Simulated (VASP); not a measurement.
# TmHOs (R3m) in VASP: single point with PBE

Aim: the single point of TmHOs with PBE.

Everything below comes from runs of VASP 6.6.1. Logs are shortened: lines on timing, memory, paths and dates and some standing lists are left out, and cuts for length are marked.

## 1. The cell of the first run

Symmetry: R3m, No. 160, trigonal system. Conventional cell: a = 4.651 Å, b = 4.651 Å, c = 6.866 Å, α = 90.00°, β = 90.00°, γ = 120.00°. Within 2.9 Å of Tm (site symmetry 3m) lie 4 H at 2.08 to 2.69 Å and 3 Os at 2.82 Å. Within 2.2 Å of H (site symmetry 3m) lie 1 Os at 1.62 Å and 1 Tm at 2.08 Å. Os (site symmetry 3m) has 1 H at 1.62 Å within 2.2 Å.

The cell was built from a structure type or drawn by symmetry, and may not be a known phase.

## 2. Single point, PBE

INCAR reads:

```
SYSTEM = TmHOs
  PREC = Accurate
  ENCUT = 600
  EDIFF = 1E-6
  ISMEAR = 0
  SIGMA = 0.2
  LREAL = .False.
  LASPH = .True.
  NELM = 200
  ALGO = Normal
  ISIF = 2
  LWAVE = .False.
  LCHARG = .True.
  GGA = PE
  LELF = .True.
  LVHAR = .True.
  NBANDS = 16
  GGA_COMPAT = .False.
  LMAXMIX = 6
```

KPOINTS reads:

```
regular mesh
0
Gamma
  6 6 6
  0 0 0
```

POSCAR reads:

```
TmHOs
1.0
    2.3252886116      1.3425060059      2.2887935518
   -2.3252886116      1.3425060059      2.2887935518
    0.0000000000     -2.6850120117      2.2887935518
Tm H Os
1 1 1
Direct
    1.0023192927      1.0023192927      1.0023192927
    0.3053149426      0.3053149426      0.3053149426
    0.5413657448      0.5413657448      0.5413657448
```

Potentials or basis: VASP PAW PBE potentials, release 64 (Tm_3, H, Os), 4f in core.

Started as:

```
cat potpaw_PBE.64/Tm_3/POTCAR potpaw_PBE.64/H/POTCAR potpaw_PBE.64/Os/POTCAR > POTCAR
mpirun -np 1 vasp_std > vasp.out
```

OUTCAR:

```text
SYSTEM = TmHOs
   PREC = Accurate
   ENCUT = 600
   EDIFF = 1E-6
   ISMEAR = 0
   LREAL = .False.
   LASPH = .True.
   NELM = 200
   ISIF = 2
   GGA = PE

 ion  position               nearest neighbor table
   1  0.002  0.002  0.002-   2 2.08   3 2.82   3 2.82   3 2.82   3 3.03   3 3.03   3 3.03   3 3.17

   2  0.305  0.305  0.305-   3 1.62   1 2.08
   3  0.541  0.541  0.541-   2 1.62   1 2.82   1 2.82   1 2.82   1 3.03   1 3.03   1 3.03   1 3.17

  LATTYP: Found a trigonal (rhomboedric) cell.
 ALAT       =     3.5281532600
 COS(alpha) =     0.1312619566

  Lattice vectors:

 A1 = (   2.3252886116,   1.3425060059,   2.2887935518)
 A2 = (  -2.3252886116,   1.3425060059,   2.2887935518)
 A3 = (   0.0000000000,  -2.6850120117,   2.2887935518)

Analysis of symmetry for initial positions (statically):
=====================================================================
 Subroutine PRICEL returns:
 Original cell was already a primitive cell.

 Routine SETGRP: Setting up the symmetry group for a
 trigonal (rhombohedral) supercell.

 Subroutine GETGRP returns: Found  6 space group operations
 (whereof  6 operations were pure point group operations)
 out of a pool of 12 trial point group operations.

The static configuration has the point symmetry C_3v.

Analysis of symmetry for dynamics (positions and initial velocities):
=====================================================================
 Subroutine PRICEL returns:
 Original cell was already a primitive cell.

 Routine SETGRP: Setting up the symmetry group for a
 trigonal (rhombohedral) supercell.

 Subroutine GETGRP returns: Found  6 space group operations
 (whereof  6 operations were pure point group operations)
 out of a pool of 12 trial point group operations.

The dynamic configuration has the point symmetry C_3v.

 Subroutine INISYM returns: Found  6 space group operations
 (whereof  6 operations are pure point group operations),
 and found     1 'primitive' translations

----------------------------------------------------------------------------------------

                                     Primitive cell

  volume of cell :      42.8698

  direct lattice vectors                    reciprocal lattice vectors
     2.325288612  1.342506006  2.288793552     0.215027071  0.124145937  0.145637134
    -2.325288612  1.342506006  2.288793552    -0.215027071  0.124145937  0.145637134
     0.000000000 -2.685012012  2.288793552     0.000000000 -0.248291875  0.145637134

  length of vectors
[... 80 lines left out ...]
   LSORBIT =      F    spin-orbit coupling
   LASPH  =      T    aspherical Exc in radial PAW
   ENCUT  =  600.0 eV  44.10 Ry    6.64 a.u.   7.05  7.05  7.05*2*pi/ulx,y,z
   NELM   =    200;   NELMIN=  2; NELMDL= -5     # of ELM steps
   EDIFF  = 0.1E-05   stopping-criterion for ELM
   LREAL  =      F    real-space projection
[... 7 lines left out ...]
   TEBEG  =    0.0;   TEEND  =   0.0 temperature during run
   PSTRESS=    0.0 pullay stress
   NELECT =      18.0000    total number of electrons
   NUPDOWN=      -1.0000    fix difference up-down
   EMIN   =  10.00;   EMAX   =-10.00  energy-range for DOS
   EFERMI =   0.00;   METHOD = LEGACY
   ISMEAR =     0;   SIGMA  =   0.20  broadening in eV -4-tet -1-fermi 0-gaus
   EFERMI_NEDOS =   21; number of points for ismear=-14 and -15
   IALGO  =     38    algorithm
   IMIX   =      4    mixing-type and parameters
     AMIX     =   0.40;   BMIX     =  1.00
     AMIX_MAG =   1.60;   BMIX_MAG =  1.00
  volume/ion in A,a.u.               =      14.29        96.43
  Fermi-wavevector in a.u.,A,eV,Ry     =   1.225882  2.316581 20.446655  1.502787
  Thomas-Fermi vector in A             =   2.360903
   LORBIT       =      0    0 simple, 1 ext, 2 COOP (PROOUT), +10 PAW based schemes
   GGA     = PE    functional components
   LHFCALC =     F    Hartree Fock is set to
   AEXX    =    0.0000 exact exchange contribution
   IVDW    =     0    specifies the selected vdW correction
   LEPSILON=     F    determine dielectric tensor
   LRPA    =     F    only Hartree local field effects (RPA)
 non-spin polarized calculation
 Gauss-broadening in eV      SIGMA  =   0.20
  energy-cutoff  :      600.00
  volume of cell :       42.87
 maximum number of plane-waves:      1456
   NGX = 15   NGY = 15   NGZ = 15

 number of electron      18.0000001 magnetization

 Free energy of the ion-electron system (eV)
  ---------------------------------------------------
  ext. energy  EPLUGINS =         0.00000000
  ---------------------------------------------------
  free energy    TOTEN  =       -19.03579259 eV

  energy without entropy =      -19.00893293  energy(sigma->0) =      -19.02236276

 E-fermi :   5.0011     XC(G=0): -11.7121

 val. band max:        4.9706746441   @ k =   0.5000   0.5000   0.3333
 cond. band min:       5.0935897991   @ k =   0.5000   0.5000   0.0000
 fundamental gap:      0.1229151550
 Fermi energy:         5.0010877290

 k-point     1 :       0.0000    0.0000    0.0000
  band No.  band energies     occupation
      1     -19.6237      2.00000
      2     -19.5563      2.00000
      3     -19.5563      2.00000
      4      -3.9664      2.00000
      5       1.1687      2.00000
      6       1.1687      2.00000
[... 433 lines left out ...]
      3     -19.6057      2.00000
      4      -1.6782      2.00000
      5       1.3230      2.00000
      6       2.1489      2.00000
[... 8 lines left out ...]
     15      12.3320      0.00000
     16      13.3927      0.00000

 [... further k-points ...]

------------------------ aborting loop because EDIFF is reached ----------------------------------------

  FORCE on cell =-STRESS in cart. coord.  units (eV):
  Direction    XX          YY          ZZ          XY          YZ          ZX
  --------------------------------------------------------------------------------------
  -------------------------------------------------------------------------------------
  Total        0.2425332      0.2425332      0.2914640      0.0000000      0.0000000      0.0000000
  in kB        9.0642295      9.0642295     10.8929273      0.0000000      0.0000000      0.0000000
  external PRESSURE =       9.6737954 kB  Pullay stress =       0.0000000 kB

 VOLUME and BASIS-vectors are now :
 -----------------------------------------------------------------------------
  energy-cutoff  :      600.00
  volume of cell :       42.87
      direct lattice vectors                 reciprocal lattice vectors
     2.325288612  1.342506006  2.288793552     0.215027071  0.124145937  0.145637134
    -2.325288612  1.342506006  2.288793552    -0.215027071  0.124145937  0.145637134
     0.000000000 -2.685012012  2.288793552     0.000000000 -0.248291875  0.145637134

 POSITION                                       TOTAL-FORCE (eV/Angst)
 -----------------------------------------------------------------------------------
      0.00000      0.00000      0.01593         0.000000     -0.000000     -0.039537
      0.00000      0.00000      2.09641         0.000000     -0.000000     -0.030896
      0.00000      0.00000      3.71722         0.000000      0.000000      0.070433
 -----------------------------------------------------------------------------------
    total drift:                                0.000000     -0.000000     -0.000458

  FREE ENERGIE OF THE ION-ELECTRON SYSTEM (eV)
  ---------------------------------------------------
  free  energy   TOTEN  =       -19.0357925855 eV

  energy  without entropy=      -19.0089329262  energy(sigma->0) =      -19.02236276
```

It took 14 s on 1 thread of Intel Xeon Platinum 8488C (Sapphire Rapids), shared host; peak memory 0.17 GiB.

What came out:

```
Free energy   : -19.0358 eV
Pressure      : 1.0 GPa
Largest force : 0.070 eV/Å
```

Forces in eV/Å, atoms in the order of the input:
```
Tm   0.000  0.000 -0.040
H    0.000  0.000 -0.031
Os   0.000  0.000  0.070
```

Levels at points of the mesh, in eV from the Fermi level:
```csv
k point,band 7,band 8,band 9,band 10,band 11,band 12
"(0.00, 0.00, 0.00)",-2.38,-1.57,-1.57,2.18,3.20,3.20
"(0.50, 0.00, 0.00)",-1.87,-1.34,-0.94,0.18,0.89,2.05
"(0.50, 0.50, 0.00)",-2.35,-1.43,0.09,0.51,1.72,3.23
"(0.50, 0.50, 0.50)",-1.81,-0.55,-0.55,0.11,0.11,1.01
```

Caveat: spin-orbit coupling is left out, which moves the levels of the heavy elements; the 4f electrons are frozen in the core, so they carry no moment and show no levels. Spin polarisation is off, so any magnetic state and its effect on volume and gap are missing.
